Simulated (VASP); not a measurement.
Wanted: the native input for a VASP 6.6.1 run.

| Item | Value |
| --- | --- |
| Task | relaxation of cell and atoms |
| Functional | LDA |
| Potentials or basis | VASP PAW LDA potentials, release 64 (Ta_pv) |
| Cutoff | 500 eV |
| k mesh | 14 × 14 × 14 |
| Occupations | fermi-dirac, width 0.05 eV |
| Spin | no spin polarisation |
| Dipole correction | no |
| Further INCAR settings | ALGO = Normal; EDIFF = 1e-07; IBRION = 2; EDIFFG = -0.002; NSW = 100; ISIF = 3 |

The structure of Ta lies in POSCAR:

```
Ta
1.0
   -1.6512800000      1.6512800000      1.6512800000
    1.6512800000     -1.6512800000      1.6512800000
    1.6512800000      1.6512800000     -1.6512800000
Ta
1
Direct
    0.0000000000      0.0000000000      0.0000000000
```

These files were run (other wordings do the same):

INCAR

```
PREC = Accurate
ENCUT = 500
EDIFF = 1E-7
ISMEAR = -1
SIGMA = 0.05
LREAL = False
LASPH = True
NELM = 120
ALGO = Normal
ISIF = 3
LWAVE = False
LCHARG = False
GGA = CA
IBRION = 2
NSW = 100
EDIFFG = -0.002
GGA_COMPAT = False
NELMIN = 4
```

KPOINTS

```
Automatic mesh
0
Gamma
  14 14 14
```

Potentials or basis: VASP PAW LDA potentials, release 64 (Ta_pv).

Command:

```console
$ cat potpaw_LDA.64/Ta_pv/POTCAR > POTCAR
$ mpirun -np 1 vasp_std > vasp.out
```

Results of the run:

The relaxed volume is 17.32 Å³/atom and the relaxed cell is a = 2.823 Å, b = 2.823 Å, c = 2.823 Å, α = 109.47°, β = 109.47°, γ = 109.47°. The space group after relaxing (to 0.1 Å) is Im-3m (No. 229) and the energy gained by relaxing is 18.0 meV/atom. The ionic steps are 7. The pressure after relaxing is 0.0 GPa. The band gap on the k mesh is zero (an odd number of electrons rules out a gap without spin polarisation).

Caveat: spin-orbit coupling is left out, which moves the levels of the heavy elements.

Wall time 43 s on 1 thread of Intel Xeon 8481C, on a shared host, peak memory 0.15 GiB.
